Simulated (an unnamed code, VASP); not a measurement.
MgI2 in VASP and in the unnamed code

Contents of POSCAR:

```
MgI2
1.0
    4.1122139279      0.0000000000      0.0000000000
   -2.0561069639      3.5612817274      0.0000000000
    0.0000000000      0.0000000000      6.8338241120
I Mg
2 1
Direct
    0.6666666667      0.3333333333      0.7500000000
    0.3333333333      0.6666666667      0.2500000000
    0.0000000000      0.0000000000      0.0000000000
```

The input INCAR.step1:

```
PREC = Accurate
ENCUT = 520
ISMEAR = -1
SIGMA = 0.05
LREAL = False
LASPH = True
NELM = 60
NBANDS = 15
GGA = PE
ALGO = Normal
EDIFF = 1E-4
LWAVE = True
LCHARG = False
```

INCAR.step2

```
PREC = Accurate
ENCUT = 520
EDIFF = 1E-6
ISMEAR = -1
SIGMA = 0.05
LREAL = False
LASPH = True
NELM = 60
ALGO = Normal
ISIF = 2
LWAVE = False
LCHARG = True
METAGGA = R2SCAN
LMIXTAU = True
LELF = True
LVHAR = True
NBANDS = 15
ISTART = 1
```

File KPOINTS:

```
regular mesh
0
Gamma
  8 8 4
```

The input input.yaml:

```yaml
crystal:
  lattice:
    - [4.1122139279, 0.0, 0.0]
    - [-2.0561069639, 3.5612817274, 0.0]
    - [0.0, 0.0, 6.833824112]
  atoms:
    - { symbol: I, position: [0.6666666667, 0.3333333333, 0.75] }
    - { symbol: I, position: [0.3333333333, 0.6666666667, 0.25] }
    - { symbol: Mg, position: [0.0, 0.0, 0.0] }
hamiltonian:
  xc: r2scan
  pseudopotentials: { kind: paw }
kpoints:
  mp_grid: { grid: [8, 8, 4] }
scf:
  occupations: { method: fermi_dirac, width: 0.05 }
output:
  forces: true
  stress: true
  eigenvalues: true
```

Alike in both runs: task single point; functional r2SCAN; k mesh 8 × 8 × 4; occupations fermi-dirac, width 0.05 eV; no spin polarisation.

|  | VASP | unnamed code |
| --- | --- | --- |
| version | VASP 6.6.1 | unnamed code |
| potentials or method | VASP PAW PBE potentials, release 64 (I, Mg) | unnamed-code PAW |
| plane-wave cutoff (eV) | 520 | 500 |
| valence electrons in the cell | 16 | 44 |

The unnamed code gave:

```
gap on the k mesh at the Fermi level (eV)                     : 4.13
least direct gap on the mesh (eV)                             : 4.56
pressure (GPa)                                                : 0.8
traceless stress, the component that is largest in VASP (GPa) : -0.55
rms of the force components (eV/Å)                            : 0.100
```

Task: What did VASP give for the same quantities?

Result: gap on the k mesh at the Fermi level (eV): 4.10; least direct gap on the mesh (eV): 4.53; pressure (GPa): 0.7; traceless stress, the component that is largest in VASP (GPa): -0.55; rms of the force components (eV/Å): 0.108.

VASP's potentials were made for PBE, not for r2SCAN. Atom by atom the forces differ by 0.008 eV/Å (rms over components). VASP's potentials hold 16 valence electrons a cell and the unnamed code's 44, so a difference there can come from the potentials and not from the codes.

Neither program's run includes spin-orbit coupling.

Run times:

|  | VASP | unnamed code |
| --- | --- | --- |
| wall time | not given | 21 s |
| run on | 1 core | 2 threads |
| processor | Intel Xeon Platinum 8259CL (Skylake/Cascade Lake) | Intel Xeon at 2.5 GHz (Skylake/Cascade Lake) |
| launch command | `mpirun -np 1 vasp_std > vasp.out` | `dft run input.yaml --threads 2 --pin off --max-ram 5632MiB --backend cpu --events-out ev --progress --plain --runs-dir out` |

Each run was timed once on a shared host, so it is rough. A time includes anything else that the run computed. The unnamed code was a development build. These times show the scale of the cost.
